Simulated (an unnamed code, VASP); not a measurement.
Given: the input of a run of VASP 6.6.1 on P.

POSCAR

```
P
1.0
    1.6800600174     -5.5722225395      0.0000000000
    1.6800600174      5.5722225395      0.0000000000
    0.0000000000      0.0000000000      4.6327491080
P
4
Direct
    0.9041431300      0.0958568700      0.5888151700
    0.0958568700      0.9041431300      0.4111848300
    0.5958568700      0.4041431300      0.0888151700
    0.4041431300      0.5958568700      0.9111848300
```

The input INCAR.step1:

```
SYSTEM = P
PREC = Accurate
ENCUT = 520
ISMEAR = -1
SIGMA = 0.05
LREAL = .False.
LASPH = .True.
NELM = 100
NBANDS = 18
GGA = PE
ALGO = Normal
EDIFF = 1E-4
LWAVE = .True.
LCHARG = .False.
```

File INCAR.step2:

```
SYSTEM = P
PREC = Accurate
ENCUT = 520
EDIFF = 1E-7
ISMEAR = -1
SIGMA = 0.05
LREAL = .False.
LASPH = .True.
NELM = 100
ALGO = Normal
ISIF = 2
LWAVE = .False.
LCHARG = .False.
METAGGA = R2SCAN
LMIXTAU = .True.
LUSE_VDW = .True.
IVDW_NL = 2
BPARAM = 11.95
CPARAM = 0.0093
NBANDS = 18
ISTART = 1
```

The input KPOINTS:

```
Automatic mesh
0
Gamma
  8 8 6
  0 0 0
```

Potentials or basis: VASP PAW PBE potentials, release 64 (P).

The run is started by

```bash
$ cat potpaw_PBE.64/P/POTCAR > POTCAR
$ cp INCAR.step1 INCAR
$ mpirun -np 1 vasp_std > vasp.out
$ cp INCAR.step2 INCAR
$ mpirun -np 1 vasp_std > vasp.out
```

Problem. Translate it to the unnamed code. Potentials there: unnamed-code PAW.

Solution. As run (the cutoff follows the program's own potentials):

input.yaml

```yaml
crystal:
  lattice:
    - [1.6800600174, -5.5722225395, 0.0]
    - [1.6800600174, 5.5722225395, 0.0]
    - [0.0, 0.0, 4.632749108]
  atoms:
    - { symbol: P, position: [0.90414313, 0.09585687, 0.58881517] }
    - { symbol: P, position: [0.09585687, 0.90414313, 0.41118483] }
    - { symbol: P, position: [0.59585687, 0.40414313, 0.08881517] }
    - { symbol: P, position: [0.40414313, 0.59585687, 0.91118483] }
hamiltonian:
  xc: r2scan
  pseudopotentials: { kind: paw }
  dispersion: rvv10
kpoints:
  mp_grid: { grid: [8, 8, 6] }
scf:
  occupations: { method: fermi_dirac, width: 0.05 }
output:
  forces: true
  stress: true
  eigenvalues: true
```

Potentials or basis: unnamed-code PAW.

Launch:

```sh
$ dft run input.yaml --threads 2 --pin off --max-ram 5120MiB --backend cpu --events-out ev --progress --plain --runs-dir out
```

Both were run:

|  | VASP | unnamed code | unnamed code less VASP |
| --- | --- | --- | --- |
| gap on the k mesh at the Fermi level (eV) | 0.34 | 0.32 | -0.022 |
| least direct gap on the mesh (eV) | 0.34 | 0.32 | -0.022 |
| pressure (GPa) | -4.6 | -4.1 | +0.50 |
| traceless stress, the component that is largest in VASP (GPa) | -1.00 | -0.98 | +0.019 |
| rms of the force components (eV/Å) | 0.228 | 0.185 | -0.0428 |

VASP's potentials were made for PBE, not for r2SCAN. Atom by atom the forces differ by 0.045 eV/Å (rms over components).

Run times:

- unnamed code: 13 s of wall time on 2 threads of an Arm Neoverse V1, started by `dft run input.yaml --threads 2 --pin off --max-ram 5120MiB --backend cpu --events-out ev --progress --plain --runs-dir out`.

Each time is that of a single run on a host shared with other jobs, which can slow it. A time includes anything else that the run computed. The unnamed code was a development build.
